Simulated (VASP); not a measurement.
# Rb2PtO2 in VASP: single point with PBEsol

Aim: the single point of Rb2PtO2 with PBEsol.

Program: VASP 6.6.1. These are calculated values, not measurements. Logs are shortened: lines on timing, memory, paths and dates and some standing lists are left out, and cuts for length are marked.

### Step 1. The cell of the first run

The typed cell holds 5 atoms: a = 5.440 Å, b = 5.440 Å, c = 5.293 Å, α = 90.00°, β = 90.00°, γ = 120.00°.

### Step 2. Single point, PBEsol

INCAR reads:

```
PREC     = Accurate       # precision mode
ENCUT    = 600            # plane-wave cutoff, eV
EDIFF    = 1E-6           # SCF threshold, eV
ISMEAR   = -1             # smearing method
SIGMA    = 0.1            # smearing width, eV
LREAL    = False          # projectors in reciprocal space
LASPH    = True           # aspherical terms in the spheres
NELM     = 120            # most SCF steps
ALGO     = Normal         # electronic algorithm
ISIF     = 2              # what is computed and relaxed
LWAVE    = False          # write WAVECAR
LCHARG   = False          # write CHGCAR
GGA      = PS             # functional
NBANDS   = 28             # bands
GGA_COMPAT= False
```

KPOINTS reads:

```
regular mesh
0
Gamma
  4 4 4
```

POSCAR reads:

```
Rb2PtO2
1.0
    5.4396490000      0.0000000000      0.0000000000
   -2.7198250000      4.7108770000      0.0000000000
    0.0000000000      0.0000000000      5.2934450000
O Pt Rb
2 1 2
Direct
    0.0000000000      0.0000000000      0.3794000000
    0.0000000000      0.0000000000      0.6206000000
    0.0000000000      0.0000000000      0.0000000000
    0.3333000000      0.6667000000      0.2758000000
    0.6667000000      0.3333000000      0.7242000000
```

Potentials or basis: VASP PAW PBE potentials, release 64 (O, Pt, Rb_sv).

Run with:

```console
> cat potpaw_PBE.64/O/POTCAR potpaw_PBE.64/Pt/POTCAR potpaw_PBE.64/Rb_sv/POTCAR > POTCAR
> mpirun -np 1 vasp_std > vasp.out
```

OUTCAR:

```text
PREC = Accurate
   ENCUT = 600
   EDIFF = 1E-6
   ISMEAR = -1
   LREAL = False
   LASPH = True
   NELM = 120
   ISIF = 2
   GGA = PS

 ion  position               nearest neighbor table
   1  0.000  0.000  0.379-   2 1.28   3 2.01   4 3.19   4 3.19   4 3.19   5 3.63   5 3.63   5 3.63

   2  0.000  0.000  0.621-   1 1.28   3 2.01   5 3.19   5 3.19   5 3.19   4 3.63   4 3.63   4 3.63

   3  0.000  0.000  0.000-   1 2.01   2 2.01   4 3.46   5 3.46   5 3.46   4 3.46   5 3.46   4 3.46

   4  0.333  0.667  0.276-   1 3.19   1 3.19   1 3.19   3 3.46   3 3.46   3 3.46   2 3.63   2 3.63
                             2 3.63   5 3.94   5 3.94   5 3.94   5 4.29   5 4.29   5 4.29
   5  0.667  0.333  0.724-   2 3.19   2 3.19   2 3.19   3 3.46   3 3.46   3 3.46   1 3.63   1 3.63
                             1 3.63   4 3.94   4 3.94   4 3.94   4 4.29   4 4.29   4 4.29

  LATTYP: Found a hexagonal cell.
 ALAT       =     5.4396490000
 C/A-ratio  =     0.9731225305

  Lattice vectors:

 A1 = (   5.4396490000,   0.0000000000,   0.0000000000)
 A2 = (  -2.7198250000,   4.7108770000,   0.0000000000)
 A3 = (   0.0000000000,   0.0000000000,   5.2934450000)

Analysis of symmetry for initial positions (statically):
=====================================================================
 Subroutine PRICEL returns:
 Original cell was already a primitive cell.

 Routine SETGRP: Setting up the symmetry group for a
 hexagonal supercell.

 Subroutine GETGRP returns: Found  4 space group operations
 (whereof  4 operations were pure point group operations)
 out of a pool of 24 trial point group operations.

The static configuration has the point symmetry C_2h.

Analysis of symmetry for dynamics (positions and initial velocities):
=====================================================================
 Subroutine PRICEL returns:
 Original cell was already a primitive cell.

 Routine SETGRP: Setting up the symmetry group for a
 hexagonal supercell.

 Subroutine GETGRP returns: Found  4 space group operations
 (whereof  4 operations were pure point group operations)
 out of a pool of 24 trial point group operations.

The dynamic configuration has the point symmetry C_2h.

 Subroutine INISYM returns: Found  4 space group operations
 (whereof  4 operations are pure point group operations),
 and found     1 'primitive' translations

----------------------------------------------------------------------------------------

                                     Primitive cell

  volume of cell :     135.6473
[... 95 lines left out ...]
   LREAL  =      F    real-space projection
   EDIFFG = 0.1E-04   stopping-criterion for IOM
   NSW    =      0    number of steps for IOM
   IBRION =     -1    ionic relax: 0-MD 1-quasi-New 2-CG
   NFREE  =      0    steps in history (QN), initial steepest desc. (CG)
   ISIF   =      2    stress and relaxation
   ISYM   =      2    0-nonsym 1-usesym 2-fastsym
   POTIM  = 0.5000    time-step for ionic-motion
   TEBEG  =    0.0;   TEEND  =   0.0 temperature during run
   PSTRESS=    0.0 pullay stress
   NELECT =      40.0000    total number of electrons
   NUPDOWN=      -1.0000    fix difference up-down
   EMIN   =  10.00;   EMAX   =-10.00  energy-range for DOS
   EFERMI =   0.00;   METHOD = LEGACY
   ISMEAR =    -1;   SIGMA  =   0.10  broadening in eV -4-tet -1-fermi 0-gaus
   EFERMI_NEDOS =   21; number of points for ismear=-14 and -15
   IALGO  =     38    algorithm
   IMIX   =      4    mixing-type and parameters
     AMIX     =   0.40;   BMIX     =  1.00
     AMIX_MAG =   1.60;   BMIX_MAG =  1.00
  volume/ion in A,a.u.               =      27.13       183.08
  Fermi-wavevector in a.u.,A,eV,Ry     =   1.089660  2.059159 16.155009  1.187360
  Thomas-Fermi vector in A             =   2.225868
   LORBIT       =      0    0 simple, 1 ext, 2 COOP (PROOUT), +10 PAW based schemes
   GGA     = PS    functional components
   LHFCALC =     F    Hartree Fock is set to
   AEXX    =    0.0000 exact exchange contribution
   IVDW    =     0    specifies the selected vdW correction
   LEPSILON=     F    determine dielectric tensor
   LRPA    =     F    only Hartree local field effects (RPA)
 non-spin polarized calculation
  energy-cutoff  :      600.00
  volume of cell :      135.65
 maximum number of plane-waves:      4546
 NGX is ok and might be reduce to    48

 number of electron      39.9999994 magnetization

 Free energy of the ion-electron system (eV)
  ---------------------------------------------------
  ext. energy  EPLUGINS =         0.00000000
  ---------------------------------------------------
  free energy    TOTEN  =       -19.24480684 eV

  energy without entropy =      -19.14803698  energy(sigma->0) =      -19.19642191

 E-fermi :   2.8397     XC(G=0):  -8.1772

 val. band max:        2.7266412018   @ k =   0.5000  -0.0000   0.0000
 cond. band min:       2.8949584428   @ k =   0.5000   0.5000   0.0000
 fundamental gap:      0.1683172410
 Fermi energy:         2.8397221069

 k-point     1 :       0.0000    0.0000    0.0000
  band No.  band energies     occupation
      1     -25.7733      2.00000
      2     -25.7017      2.00000
      3     -23.2268      2.00000
      4     -13.3389      2.00000
      5     -10.0923      2.00000
      6      -9.9650      2.00000
[... 733 lines left out ...]
     27       7.3374      0.00000
     28       7.6082      0.00000

------------------------ aborting loop because EDIFF is reached ----------------------------------------

  FORCE on cell =-STRESS in cart. coord.  units (eV):
  Direction    XX          YY          ZZ          XY          YZ          ZX
  --------------------------------------------------------------------------------------
  -------------------------------------------------------------------------------------
  Total       -1.6086629     -1.6083966     11.3015919      0.0002325     -0.0003712      0.0006429
  in kB      -19.0004805    -18.9973346    133.4870565      0.0027458     -0.0043841      0.0075933
  external PRESSURE =      31.8297472 kB  Pullay stress =       0.0000000 kB

 VOLUME and BASIS-vectors are now :
 -----------------------------------------------------------------------------
  energy-cutoff  :      600.00
  volume of cell :      135.65
      direct lattice vectors                 reciprocal lattice vectors
     5.439649000  0.000000000  0.000000000     0.183835391  0.106137369  0.000000000
    -2.719825000  4.710877000  0.000000000     0.000000000  0.212274700  0.000000000
     0.000000000  0.000000000  5.293445000     0.000000000  0.000000000  0.188912891

 POSITION                                       TOTAL-FORCE (eV/Angst)
 -----------------------------------------------------------------------------------
      0.00000      0.00000      2.00833        -0.000007      0.000004     -7.344787
      0.00000      0.00000      3.28511         0.000007     -0.000004      7.344787
      0.00000      0.00000      0.00000         0.000000      0.000000      0.000000
     -0.00027      3.14074      1.45993         0.000394     -0.000227      0.012103
      2.72010      1.57014      3.83351        -0.000394      0.000227     -0.012103
 -----------------------------------------------------------------------------------
    total drift:                                0.000000      0.000000      0.000000

  FREE ENERGIE OF THE ION-ELECTRON SYSTEM (eV)
  ---------------------------------------------------
  free  energy   TOTEN  =       -19.2448068371 eV

  energy  without entropy=      -19.1480369819  energy(sigma->0) =      -19.19642191
```

OSZICAR:

```text
N       E                     dE             d eps       ncg     rms          rms(c)
DAV:   1     0.279051389033E+03    0.27905E+03   -0.20375E+04  1352   0.141E+03
DAV:   2     0.921267316508E+00   -0.27813E+03   -0.26841E+03  1816   0.287E+02
DAV:   3    -0.207557366194E+02   -0.21677E+02   -0.21418E+02  1752   0.786E+01
DAV:   4    -0.215138491089E+02   -0.75811E+00   -0.75611E+00  2064   0.116E+01
DAV:   5    -0.215276037490E+02   -0.13755E-01   -0.13753E-01  1672   0.153E+00    0.150E+01
DAV:   6    -0.196268562398E+02    0.19007E+01   -0.68883E+00  1568   0.179E+01    0.881E+00
DAV:   7    -0.193714147002E+02    0.25544E+00   -0.22295E+00  1636   0.760E+00    0.565E+00
DAV:   8    -0.192657590906E+02    0.10566E+00   -0.74168E-01  1684   0.414E+00    0.142E+00
DAV:   9    -0.192478042448E+02    0.17955E-01   -0.28816E-01  1696   0.168E+00    0.879E-01
DAV:  10    -0.192436835980E+02    0.41206E-02   -0.15014E-02  1564   0.488E-01    0.319E-01
DAV:  11    -0.192447327439E+02   -0.10491E-02   -0.87335E-03  1644   0.425E-01    0.124E-01
DAV:  12    -0.192447507771E+02   -0.18033E-04   -0.18429E-03  1728   0.182E-01    0.486E-02
DAV:  13    -0.192447909373E+02   -0.40160E-04   -0.14854E-04  1472   0.638E-02    0.162E-02
DAV:  14    -0.192448064047E+02   -0.15467E-04   -0.24497E-05  1612   0.267E-02    0.104E-02
DAV:  15    -0.192448067650E+02   -0.36032E-06   -0.11725E-05  1636   0.142E-02    0.233E-03
DAV:  16    -0.192448068371E+02   -0.72097E-07   -0.87988E-07  1168   0.457E-03
   1 F= -.19244807E+02 E0= -.19196422E+02  d E =-.967699E-01
```

It took 2.7 min on 1 thread of Intel Xeon 8481C, shared host; peak memory 0.36 GiB.

What came out:

```yaml
Free_energy: -19.2448 eV
Pressure: 3.2 GPa
Largest_force: 7.345 eV/Å
Band_gap_on_the_k_mesh: zero (bands 20 and 21 overlap by 1.05 eV)
```

Forces in eV/Å, atoms in the order of the input:
```
O    0.000  0.000 -7.345
O    0.000  0.000  7.345
Pt   0.000  0.000  0.000
Rb   0.000  0.000  0.012
Rb   0.000  0.000 -0.012
```

Levels at points of the mesh, in eV from the Fermi level:
| k point | band 18 | band 19 | band 20 | band 21 | band 22 | band 23 |
| --- | --- | --- | --- | --- | --- | --- |
| (0.00, 0.00, 0.00) | -2.53 | 0.06 | 0.06 | 0.93 | 1.39 | 2.70 |
| (0.50, 0.00, 0.00) | -2.48 | -0.11 | 0.06 | 0.06 | 1.69 | 2.39 |
| (0.50, 0.50, 0.00) | -2.48 | -0.11 | 0.06 | 0.06 | 1.69 | 2.39 |
| (0.00, 0.00, 0.50) | -2.32 | -2.26 | -2.26 | -0.99 | 0.82 | 2.47 |
| (0.50, 0.00, 0.50) | -2.33 | -2.31 | -2.16 | -0.74 | 1.12 | 2.42 |
| (0.50, 0.50, 0.50) | -2.33 | -2.31 | -2.16 | -0.74 | 1.12 | 2.42 |

Caveat: the stress differs along the axes, from -2 to 13 GPa; the PAW data sets were made with another functional, which shifts forces and pressure a little; spin-orbit coupling is left out, which moves the levels of the heavy elements.

The gap in the log of VASP goes by the Fermi energy; the results here count the filled bands.